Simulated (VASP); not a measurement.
ZnS: single point with r2SCAN

ZnS:

```xyz
8
Lattice="-3.8087 0.0000 0.0000 -1.9044 -3.2985 0.0000 -2.8566 -1.6492 12.4665" Properties=species:S:1:pos:R:3 pbc="T T T"
Zn   -5.7131   -3.2985    8.1813
Zn    0.0000    0.0000    1.9481
Zn   -1.9044   -1.0995   11.2974
Zn   -3.8087   -2.1990    5.0641
S    -1.9044   -3.2985   10.5140
S     0.0000    0.0000    4.2808
S    -1.9044   -1.0995    1.1685
S    -3.8087   -2.1990    7.4017
```

This cell differs from its parent crystal: the part above a cut slid along it.

```json
{
 "Program": "VASP 6.6.1",
 "Task": "single point",
 "Functional": "r2SCAN",
 "Potentials or basis": "VASP PAW PBE potentials, release 64 (Zn, S)",
 "Cutoff": "520 eV",
 "k mesh": "7 × 7 × 2",
 "Occupations": "gaussian, width 0.05 eV",
 "Spin": "no spin polarisation",
 "Dipole correction": "no",
 "Further INCAR settings": "ALGO = Normal; EDIFF = 1e-06; NBANDS = 46"
}
```

The pressure is -0.5 GPa and the largest force is 0.506 eV/Å. The band gap on the k mesh is 2.01 eV.

Forces in eV/Å, atoms in the order of the input:
```
Zn  -0.049 -0.028 -0.180
Zn  -0.170 -0.098  0.102
Zn   0.093  0.054  0.101
Zn   0.000  0.000 -0.201
S   -0.255 -0.147  0.071
S    0.029  0.016  0.217
S    0.368  0.212 -0.276
S   -0.014 -0.008  0.165
```

Stress tensor (GPa, compression positive):
```
-0.75  0.77  0.89
 0.77 -1.64  0.52
 0.89  0.52  0.80
```

Levels at points of the mesh, in eV from the valence-band top:
| k point | band 32 | band 33 | band 34 | band 35 | band 36 | band 37 | band 38 | band 39 | band 40 | band 41 |
| --- | --- | --- | --- | --- | --- | --- | --- | --- | --- | --- |
| (0.00, 0.00, 0.00) | -0.51 | -0.46 | -0.18 | -0.14 | 0.00 | 2.01 | 3.46 | 3.74 | 3.90 | 6.43 |
| (0.00, 0.00, 0.50) | -0.80 | -0.58 | -0.46 | -0.13 | -0.10 | 2.49 | 3.37 | 3.58 | 3.92 | 6.35 |

Wall time 5.9 min on 1 thread of Intel(R) Xeon(R) 6975P-C (Granite Rapids), with other jobs on the host, peak memory 0.39 GiB.

Caveat: the cell differs from its parent crystal (the part above a cut slid along it); the PAW data sets were made with another functional, which shifts forces and pressure a little. A k mesh can miss the band edges.
